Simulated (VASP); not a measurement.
# Bi (Im-3m) in VASP: single point with PBEsol

Aim: the single point of Bi with PBEsol.

Everything below comes from runs of VASP 6.6.1. Logs are shortened: lines on timing, memory, paths and dates and some standing lists are left out, and cuts for length are marked.

**1. The cell of the first run**

The structure is cubic, space group Im-3m (No. 229). The conventional cell has a = 3.518 Å, b = 3.518 Å, c = 3.518 Å, α = 90.00°, β = 90.00°, γ = 90.00°. Bi (site symmetry m-3m) has 14 Bi at 3.05 to 3.52 Å within 4.0 Å.

This isn't the form of Bi at room conditions, which is rhombohedral.

**2. Single point, PBEsol**

File INCAR:

```
ALGO = Normal
EDIFF = 1E-6
ENCUT = 500
GGA = PS
GGA_COMPAT = False
ISIF = 2
ISMEAR = 0
LASPH = True
LCHARG = False
LREAL = False
LWAVE = False
NBANDS = 14
NELM = 120
PREC = Accurate
SIGMA = 0.1
```

File KPOINTS:

```
k-points
0
Gamma
  16 16 16
```

File POSCAR:

```
Bi
1.0
   -1.7588120731      1.7588120731      1.7588120731
    1.7588120731     -1.7588120731      1.7588120731
    1.7588120731      1.7588120731     -1.7588120731
Bi
1
Direct
    0.0000000000      0.0000000000      0.0000000000
```

Potentials or basis: VASP PAW PBE potentials, release 64 (Bi_d).

Command:

```
> cat potpaw_PBE.64/Bi_d/POTCAR > POTCAR
> mpirun -np 1 vasp_std > vasp.out
```

OUTCAR:

```text
EDIFF = 1E-6
   ENCUT = 500
   GGA = PS
   ISIF = 2
   ISMEAR = 0
   LASPH = True
   LREAL = False
   NELM = 120
   PREC = Accurate

 ion  position               nearest neighbor table
   1  0.000  0.000  0.000-

  LATTYP: Found a body centered cubic cell.
 ALAT       =     3.5176241462

  Lattice vectors:

 A1 = (  -1.7588120731,   1.7588120731,   1.7588120731)
 A2 = (   1.7588120731,  -1.7588120731,   1.7588120731)
 A3 = (   1.7588120731,   1.7588120731,  -1.7588120731)

Analysis of symmetry for initial positions (statically):
=====================================================================
 Subroutine PRICEL returns:
 Original cell was already a primitive cell.

 Routine SETGRP: Setting up the symmetry group for a
 body centered cubic supercell.

 Subroutine GETGRP returns: Found 48 space group operations
 (whereof 48 operations were pure point group operations)
 out of a pool of 48 trial point group operations.

The static configuration has the point symmetry O_h .

Analysis of symmetry for dynamics (positions and initial velocities):
=====================================================================
 Subroutine PRICEL returns:
 Original cell was already a primitive cell.

 Routine SETGRP: Setting up the symmetry group for a
 body centered cubic supercell.

 Subroutine GETGRP returns: Found 48 space group operations
 (whereof 48 operations were pure point group operations)
 out of a pool of 48 trial point group operations.

The dynamic configuration has the point symmetry O_h .

 Subroutine INISYM returns: Found 48 space group operations
 (whereof 48 operations are pure point group operations),
 and found     1 'primitive' translations

----------------------------------------------------------------------------------------

                                     Primitive cell

  volume of cell :      21.7630

  direct lattice vectors                    reciprocal lattice vectors
    -1.758812073  1.758812073  1.758812073     0.000000000  0.284282788  0.284282788
     1.758812073 -1.758812073  1.758812073     0.284282788  0.000000000  0.284282788
     1.758812073  1.758812073 -1.758812073     0.284282788  0.284282788  0.000000000

  length of vectors
     3.046351872  3.046351872  3.046351872     0.402036575  0.402036575  0.402036575

  position of ions in fractional coordinates (direct lattice)
     0.000000000  0.000000000  0.000000000

  ion indices of the primitive-cell ions
   primitive index   ion index
                 1           1

----------------------------------------------------------------------------------------

 KPOINTS: k-points

Automatic generation of k-mesh.
 Grid dimensions read from file:
 generate k-points for:   16   16   16

 Generating k-lattice:

  Cartesian coordinates                     Fractional coordinates (reciprocal lattice)
     0.000000000  0.017767674  0.017767674     0.062500000  0.000000000  0.000000000
     0.017767674  0.000000000  0.017767674     0.000000000  0.062500000  0.000000000
     0.017767674  0.017767674  0.000000000     0.000000000  0.000000000  0.062500000

  Length of vectors
     0.025127286  0.025127286  0.025127286

  Shift w.r.t. Gamma in fractional coordinates (k-lattice)
     0.000000000  0.000000000  0.000000000

 Subroutine IBZKPT returns following result:
 ===========================================

 Found    145 irreducible k-points:

 Following reciprocal coordinates:
            Coordinates               Weight
  0.000000  0.000000  0.000000      1.000000
  0.062500  0.000000  0.000000     12.000000
  0.125000  0.000000  0.000000     12.000000
  0.187500  0.000000  0.000000     12.000000
  0.250000  0.000000  0.000000     12.000000
  0.312500  0.000000  0.000000     12.000000
[... 16 lines left out ...]
  0.187500  0.187500  0.000000     24.000000
  0.250000  0.187500  0.000000     48.000000
 [... further k-points ...]
   k-points           NKPTS =    145   k-points in BZ     NKDIM =    145   number of bands    NBANDS=     14
   number of dos      NEDOS =    301   number of ions     NIONS =      1
   total plane-waves  NPLWV =  13824
   dimension x,y,z NGX =    24 NGY =   24 NGZ =   24
   dimension x,y,z NGXF=    48 NGYF=   48 NGZF=   48
   ions per type =               1
   NGX,Y,Z   is equivalent  to a cutoff of  13.10, 13.10, 13.10 a.u.
   NGXF,Y,Z  is equivalent  to a cutoff of  26.19, 26.19, 26.19 a.u.
 SYSTEM =  unknown system
   PREC   = accura    normal or accurate (medium, high low for compatibility)
   ISTART =      0    job   : 0-new  1-cont  2-samecut
   ICHARG =      2    charge: 1-file 2-atom 10-const
   ISPIN  =      1    spin polarized calculation?
   LNONCOLLINEAR =      F non collinear calculations
   LSORBIT =      F    spin-orbit coupling
   LASPH  =      T    aspherical Exc in radial PAW
   ENCUT  =  500.0 eV  36.75 Ry    6.06 a.u.   5.55  5.55  5.55*2*pi/ulx,y,z
   NELM   =    120;   NELMIN=  2; NELMDL= -5     # of ELM steps
   EDIFF  = 0.1E-05   stopping-criterion for ELM
   LREAL  =      F    real-space projection
   EDIFFG = 0.1E-04   stopping-criterion for IOM
   NSW    =      0    number of steps for IOM
   IBRION =     -1    ionic relax: 0-MD 1-quasi-New 2-CG
   NFREE  =      0    steps in history (QN), initial steepest desc. (CG)
   ISIF   =      2    stress and relaxation
   ISYM   =      2    0-nonsym 1-usesym 2-fastsym
   POTIM  = 0.5000    time-step for ionic-motion
   TEBEG  =    0.0;   TEEND  =   0.0 temperature during run
   PSTRESS=    0.0 pullay stress
   NELECT =      15.0000    total number of electrons
   NUPDOWN=      -1.0000    fix difference up-down
   EMIN   =  10.00;   EMAX   =-10.00  energy-range for DOS
   EFERMI =   0.00;   METHOD = LEGACY
   ISMEAR =     0;   SIGMA  =   0.10  broadening in eV -4-tet -1-fermi 0-gaus
   EFERMI_NEDOS =   21; number of points for ismear=-14 and -15
   IALGO  =     38    algorithm
   IMIX   =      4    mixing-type and parameters
     AMIX     =   0.40;   BMIX     =  1.00
     AMIX_MAG =   1.60;   BMIX_MAG =  1.00
  volume/ion in A,a.u.               =      21.76       146.86
  Fermi-wavevector in a.u.,A,eV,Ry     =   1.446103  2.732738 28.452682  2.091213
  Thomas-Fermi vector in A             =   2.564209
   LORBIT       =      0    0 simple, 1 ext, 2 COOP (PROOUT), +10 PAW based schemes
   GGA     = PS    functional components
   LHFCALC =     F    Hartree Fock is set to
   AEXX    =    0.0000 exact exchange contribution
   IVDW    =     0    specifies the selected vdW correction
   LEPSILON=     F    determine dielectric tensor
   LRPA    =     F    only Hartree local field effects (RPA)
 non-spin polarized calculation
 Gauss-broadening in eV      SIGMA  =   0.10
  energy-cutoff  :      500.00
  volume of cell :       21.76
 maximum number of plane-waves:       586
 NGX is ok and might be reduce to    24

 number of electron      14.9999998 magnetization

 Free energy of the ion-electron system (eV)
  ---------------------------------------------------
  ext. energy  EPLUGINS =         0.00000000
  ---------------------------------------------------
  free energy    TOTEN  =        -3.44129176 eV

  energy without entropy =       -3.43840632  energy(sigma->0) =       -3.43984904

 E-fermi :  13.0108     XC(G=0): -12.2635

 val. band max:       12.9683192572   @ k =   0.1875   0.1875   0.0625
 cond. band min:      13.0433552207   @ k =  -0.2500   0.2500   0.2500
 fundamental gap:      0.0750359635
 Fermi energy:        13.0108004699

 k-point     1 :       0.0000    0.0000    0.0000
  band No.  band energies     occupation
      1     -10.4635      2.00000
      2     -10.4635      2.00000
      3     -10.4635      2.00000
      4     -10.0703      2.00000
      5     -10.0703      2.00000
      6      -3.6604      2.00000
      7      21.3054      0.00000
      8      21.3054      0.00000
      9      21.3054      0.00000
     10      23.3121      0.00000
     11      23.3121      0.00000
     12      23.3121      0.00000
     13      27.5359      0.00000
     14      27.5359      0.00000

 k-point     2 :       0.0625    0.0000    0.0000
  band No.  band energies     occupation
      1     -10.4689      2.00000
      2     -10.4570      2.00000
      3     -10.4404      2.00000
      4     -10.0765      2.00000
      5     -10.0708      2.00000
      6      -3.5546      2.00000
      7      20.1666      0.00000
      8      20.8839      0.00000
      9      21.0947      0.00000
     10      22.9012      0.00000
     11      23.2018      0.00000
     12      23.2735      0.00000
     13      27.6303      0.00000
     14      27.7983      0.00000

 k-point     3 :       0.1250    0.0000    0.0000
  band No.  band energies     occupation
      1     -10.4844      2.00000
      2     -10.4406      2.00000
      3     -10.3741      2.00000
      4     -10.0927      2.00000
      5     -10.0721      2.00000
      6      -3.2361      2.00000
      7      17.7950      0.00000
      8      19.9003      0.00000
      9      20.4774      0.00000
     10      22.3289      0.00000
     11      22.9370      0.00000
     12      23.4237      0.00000
     13      27.6421      0.00000
     14      28.5158      0.00000
[... 324 lines left out ...]
 k-point    23 :       0.1875    0.1875    0.0000
  band No.  band energies     occupation
      1     -10.5182      2.00000
      2     -10.4001      2.00000
      3     -10.1407      2.00000
      4     -10.1045      2.00000
      5     -10.0369      2.00000
      6      -0.7978      2.00000
      7      11.0553      2.00000
      8      13.8064      0.00000
      9      17.4075      0.00000
     10      23.1015      0.00000
     11      23.2273      0.00000
     12      26.3438      0.00000
     13      28.3310      0.00000
     14      29.8573      0.00000

 k-point    24 :       0.2500    0.1875    0.0000
  band No.  band energies     occupation
      1     -10.5297      2.00000
      2     -10.3821      2.00000
      3     -10.1327      2.00000
      4     -10.1101      2.00000
      5      -9.9799      2.00000
      6       0.2112      2.00000
      7       9.3907      2.00000
      8      12.6161      2.00000
      9      16.8684      0.00000
     10      22.8470      0.00000
     11      23.9574      0.00000
     12      26.7750      0.00000
     13      29.1439      0.00000
     14      29.6192      0.00000

 [... further k-points ...]
[... 5 lines left out ...]
  --------------------------------------------------------------------------------------
  -------------------------------------------------------------------------------------
  Total        5.5302179      5.5302179      5.5302179      0.0000000     -0.0000000     -0.0000000
  in kB      407.1313249    407.1313249    407.1313249      0.0000000     -0.0000000     -0.0000000
  external PRESSURE =     407.1313249 kB  Pullay stress =       0.0000000 kB

 VOLUME and BASIS-vectors are now :
 -----------------------------------------------------------------------------
  energy-cutoff  :      500.00
  volume of cell :       21.76
      direct lattice vectors                 reciprocal lattice vectors
    -1.758812073  1.758812073  1.758812073     0.000000000  0.284282788  0.284282788
     1.758812073 -1.758812073  1.758812073     0.284282788  0.000000000  0.284282788
     1.758812073  1.758812073 -1.758812073     0.284282788  0.284282788  0.000000000

 POSITION                                       TOTAL-FORCE (eV/Angst)
 -----------------------------------------------------------------------------------
      0.00000      0.00000      0.00000         0.000000      0.000000      0.000000
 -----------------------------------------------------------------------------------
    total drift:                                0.000000      0.000000      0.000000

  FREE ENERGIE OF THE ION-ELECTRON SYSTEM (eV)
  ---------------------------------------------------
  free  energy   TOTEN  =        -3.4412917620 eV

  energy  without entropy=       -3.4384063204  energy(sigma->0) =       -3.43984904
```

Run time: 41 s. Hardware: 1 thread of Intel Xeon 8481C, shared host; peak memory 0.16 GiB.

What came out:

```
Free energy            : -3.4413 eV
Pressure               : 40.7 GPa
Band gap on the k mesh : zero (an odd number of electrons rules out a gap without spin polarisation)
```

Levels at points of the mesh, in eV from the Fermi level:
```csv
k point,band 4,band 5,band 6,band 7,band 8,band 9,band 10,band 11,band 12,band 13
"(0.00, 0.00, 0.00)",-23.08,-23.08,-16.67,8.29,8.29,8.29,10.30,10.30,10.30,14.53
"(0.50, 0.00, 0.00)",-23.09,-22.83,-11.08,-7.53,2.35,4.22,7.68,8.79,14.75,15.08
"(0.50, 0.50, 0.50)",-22.89,-22.89,-6.87,-2.75,-2.75,-2.75,3.30,3.30,16.25,21.16
```

Caveat: the cell stands under pressure; the PAW data sets were made with another functional, which shifts forces and pressure a little; spin-orbit coupling is left out, which moves the levels of the heavy elements.

The gap in the log of VASP goes by the Fermi energy; the results here count the filled bands.